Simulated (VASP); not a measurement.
Wanted: the native input for a VASP 6.6.1 run.

* Task: single point
* Functional: LDA
* Potentials or basis: VASP PAW LDA potentials, release 64 (W_sv)
* Cutoff: 520 eV
* k mesh: 13 × 13 × 1
* Occupations: fermi-dirac, width 0.08 eV
* Spin: no spin polarisation
* Dipole correction: yes
* Further INCAR settings: ALGO = Normal; EDIFF = 1e-06; NBANDS = 51

The structure of W lies in POSCAR:

```
W
1.0
    3.1348320013      0.0000000000      0.0000000000
    0.0000000000      3.1348320013      0.0000000000
    0.0000000000      0.0000000000     23.8371000000
W
6
Direct
    0.2500000000      0.2500000000      0.3422583402
    0.7500000000      0.7500000000      0.4001772363
    0.2500000000      0.2500000000      0.4680108095
    0.7500000000      0.7500000000      0.5319891948
    0.2500000000      0.2500000000      0.5998227613
    0.7500000000      0.7500000000      0.6577416580
```

One way to write it, as run:

INCAR

```
ALGO = Normal
DIPOL = 0.5 0.5 0.500
EDIFF = 1E-6
ENCUT = 520
GGA = CA
IDIPOL = 3
ISIF = 2
ISMEAR = -1
LASPH = True
LCHARG = False
LDIPOL = True
LREAL = False
LWAVE = False
NBANDS = 51
NELM = 100
PREC = Accurate
SIGMA = 0.08
```

KPOINTS

```
k-points
0
Gamma
  13 13 1
```

Potentials or basis: VASP PAW LDA potentials, release 64 (W_sv).

Command:

```bash
$ cat potpaw_LDA.64/W_sv/POTCAR > POTCAR
$ mpirun -np 1 vasp_std > vasp.out
```

It gave:

| Quantity | Value |
| --- | --- |
| Largest force | 0.145 eV/Å |
| Band gap on the k mesh | zero (bands 42 and 43 overlap by 2.09 eV) |

Caveat: spin-orbit coupling is left out, which moves the levels of the heavy elements.

Run time: 7 min on 1 thread of Intel(R) Xeon(R) Platinum 8559C (Emerald Rapids), on a shared host, peak memory 0.38 GiB.
